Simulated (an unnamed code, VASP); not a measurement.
# One calculation of InSe2, two programs

INCAR

```
ALGO = Normal ; EDIFF = 1E-6
ENCUT = 520 ; GGA = PE
ISIF = 2 ; ISMEAR = 0
LASPH = T ; LCHARG = T
LELF = T ; LREAL = F
LVHAR = T ; LWAVE = F
NBANDS = 34 ; NELM = 80
PREC = Accurate ; SIGMA = 0.1
```

File KPOINTS:

```
k-points
0
Gamma
  8 8 4
```

POSCAR

```
InSe2
1.0
    3.9270757533     -0.0518420432      0.0414956638
   -0.0518420432      3.8601552368      0.0138576913
    0.1025565645      0.0342492945      9.6935395270
In Se
2 4
Direct
    0.0207369997      0.5039957392      0.7064070105
    0.5041949102      0.0298992359      0.2829245330
   -0.0061395236      0.5209272203      0.3768776956
    0.4822992083      0.0548078754      0.6293459235
   -0.0215138425     -0.0364804405      0.0043115832
    0.4989402611      0.4646776662     -0.0147760375
```

Input for the unnamed code:

```yaml
crystal:
  lattice:
    - [3.9270757533, -0.0518420432, 0.0414956638]
    - [-0.0518420432, 3.8601552368, 0.0138576913]
    - [0.1025565645, 0.0342492945, 9.693539527]
  atoms:
    - { symbol: In, position: [0.0207369997, 0.5039957392, 0.7064070105] }
    - { symbol: In, position: [0.5041949102, 0.0298992359, 0.282924533] }
    - { symbol: Se, position: [-0.0061395236, 0.5209272203, 0.3768776956] }
    - { symbol: Se, position: [0.4822992083, 0.0548078754, 0.6293459235] }
    - { symbol: Se, position: [-0.0215138425, -0.0364804405, 0.0043115832] }
    - { symbol: Se, position: [0.4989402611, 0.4646776662, -0.0147760375] }
basis:
  ecutwfc: 420
kpoints:
  mp_grid: { grid: [8, 8, 4] }
hamiltonian:
  xc: pbe
scf:
  occupations: { method: gaussian, width: 0.1 }
output:
  forces: true
  stress: true
  eigenvalues: true
```

Change from the starting cell: all atoms moved at random (sigma 0.1 Å), cell strained at random (1 %).

Alike in both runs: task single point; functional PBE; k mesh 8 × 8 × 4; occupations gaussian, width 0.1 eV; no spin polarisation.

|  | VASP | unnamed code |
| --- | --- | --- |
| version | VASP 6.6.1 | unnamed code |
| potentials or method | VASP PAW PBE potentials, release 64 (In_d, Se), cutoff 520 eV | scalar-relativistic, plane waves, PAW |
| valence electrons in the cell | 50 | 90 |

|  | VASP | unnamed code | unnamed code less VASP |
| --- | --- | --- | --- |
| gap on the k mesh at the Fermi level (eV) | none | none | - |
| pressure (GPa) | 0.0 | -0.1 | -0.01 |
| traceless stress, the component that is largest in VASP (GPa) | -0.91 | -0.92 | -0.011 |
| rms of the force components (eV/Å) | 0.289 | 0.288 | -0.0016 |

Atom by atom the forces differ by 0.002 eV/Å (rms over components). A gap of «none» marks a metal or a gap that the smearing closes. VASP's potentials hold 50 valence electrons a cell and the unnamed code's 90, so a difference there can come from the potentials and not from the codes.

Time and hardware:

|  | unnamed code | VASP |
| --- | --- | --- |
| wall time | 121 s | not given |
| run on | 1 thread | 1 core |
| processor | Arm Neoverse V1 | Intel Xeon 6975P-C (Granite Rapids) |
| launch command | `dft run input.yaml --threads 1 --pin off --max-ram 2560MiB --backend cpu --events-out ev --progress --plain --runs-dir out` | `mpirun -np 1 vasp_std > vasp.out` |

Each run was timed once on a host shared with other jobs, which can slow it. A time includes anything else that the run computed. The unnamed code was a development build. These times show the scale of the cost.
